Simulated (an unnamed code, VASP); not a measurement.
BiB2P: VASP beside the unnamed code

```xyz
4
Lattice="3.5830 0.0000 0.0000 0.0000 3.5830 0.0000 0.0000 0.0000 5.2030" Properties=species:S:1:pos:R:3 pbc="T T T"
P     0.0000    0.0000    0.0000
B     0.0000    1.7915    4.1429
B     1.7915    0.0000    1.0601
Bi    1.7915    1.7915    2.6015
```

Alike in both runs: task single point; functional PBE; k mesh 6 × 6 × 4; occupations fermi-dirac, width 0.02 eV; no spin polarisation.

```csv
,VASP,unnamed code
version,VASP 6.6.1,unnamed code
potentials or method,"VASP PAW PBE potentials, release 64 (P, B, Bi_d)","plane waves, PAW"
plane-wave cutoff (eV),520,420
valence electrons in the cell,26,26
```

The unnamed code gave:

```
pressure (GPa)                     : -5.7
rms of the force components (eV/Å) : 0.036
```

What did VASP give for the same quantities?

Pressure (GPa): -5.8; rms of the force components (eV/Å): 0.035.

Spin-orbit coupling is off throughout.

Run times:

- unnamed code: 1.6 s of wall time on 2 threads of an Intel Xeon Platinum 8375C (Ice Lake), started by `dft run input.yaml --threads 2 --pin off --max-ram 2764MiB --backend cpu --events-out ev --progress --plain --runs-dir out`.

Each time is that of a single run on a shared host, so it is rough. A run may also have computed things that aren't shown. The unnamed code was a development build. These times show the scale of the cost.
